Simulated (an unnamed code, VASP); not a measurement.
**One calculation of CdSe, two programs**

Contents of INCAR:

```
  PREC = Accurate
  ENCUT = 520
  EDIFF = 1E-6
  ISMEAR = 0
  SIGMA = 0.05
  LREAL = False
  LASPH = True
  NELM = 100
  ALGO = Normal
  ISIF = 2
  LWAVE = False
  LCHARG = False
  GGA = PS
  NBANDS = 16
```

The input KPOINTS:

```
Automatic mesh
0
Gamma
  10 10 10
```

The input POSCAR:

```
CdSe
1.0
   -0.3345440567      2.8892441262      3.0413096065
    3.0413096065     -0.3345440567      3.0413096065
    2.7067655498      2.5547000695      0.0000000000
Cd Se
1 1
Direct
    0.0000000000      0.0000000000      0.0000000000
    0.7500000000      0.7500000000      0.7500000000
```

Input for the unnamed code:

```yaml
crystal:
  lattice:
    - [-0.3345440567, 2.8892441262, 3.0413096065]
    - [3.0413096065, -0.3345440567, 3.0413096065]
    - [2.7067655498, 2.5547000695, 0.0]
  atoms:
    - { symbol: Cd, position: [0.0, 0.0, 0.0] }
    - { symbol: Se, position: [0.75, 0.75, 0.75] }
basis:
  ecutwfc: 420
kpoints:
  mp_grid: { grid: [10, 10, 10] }
hamiltonian:
  xc: pbesol
scf:
  occupations: { method: gaussian, width: 0.05 }
output:
  forces: true
  stress: true
  eigenvalues: true
```

Change from the starting cell: engineering shear strain xz -0.2200, normal strain along z -0.0500.

Alike in both runs: task single point; functional PBEsol; k mesh 10 × 10 × 10; occupations gaussian, width 0.05 eV; no spin polarisation.

|  | VASP | unnamed code |
| --- | --- | --- |
| version | VASP 6.6.1 | unnamed code |
| potentials or method | VASP PAW PBE potentials, release 64 (Cd, Se) | scalar-relativistic, plane waves, PAW |
| plane-wave cutoff (eV) | 520 | 420 |
| valence electrons in the cell | 18 | 36 |

|  | VASP | unnamed code | unnamed code less VASP |
| --- | --- | --- | --- |
| gap on the k mesh at the Fermi level (eV) | 0.07 | 0.07 | 0.000 |
| least direct gap on the mesh (eV) | 0.09 | 0.09 | -0.004 |
| pressure (GPa) | 8.3 | 7.8 | -0.56 |
| traceless stress, the component that is largest in VASP (GPa) | 13.61 | 13.28 | -0.331 |
| rms of the force components (eV/Å) | 1.296 | 1.249 | -0.0479 |

VASP's potentials were made for PBE, not for PBEsol. Atom by atom the forces differ by 0.048 eV/Å (rms over components). With one functional, cell and mesh, what is left measures potentials, basis and numerics. VASP's potentials hold 18 valence electrons a cell and the unnamed code's 36, so a difference there can come from the potentials and not from the codes.

Run times:

|  | unnamed code | VASP |
| --- | --- | --- |
| wall time | 24 s | not given |
| run on | 1 thread | 1 core |
| processor | Arm Neoverse V2 | AMD EPYC 9R45 (Zen 5) |
| launch command | `dft run input.yaml --threads 1 --pin off --max-ram 2048MiB --backend cpu --events-out ev --progress --plain --runs-dir out` | `mpirun -np 1 vasp_std > vasp.out` |

Each time is that of a single run on a host shared with other jobs, which can slow it. A time includes anything else that the run computed. The unnamed code was a development build. These times show the scale of the cost.
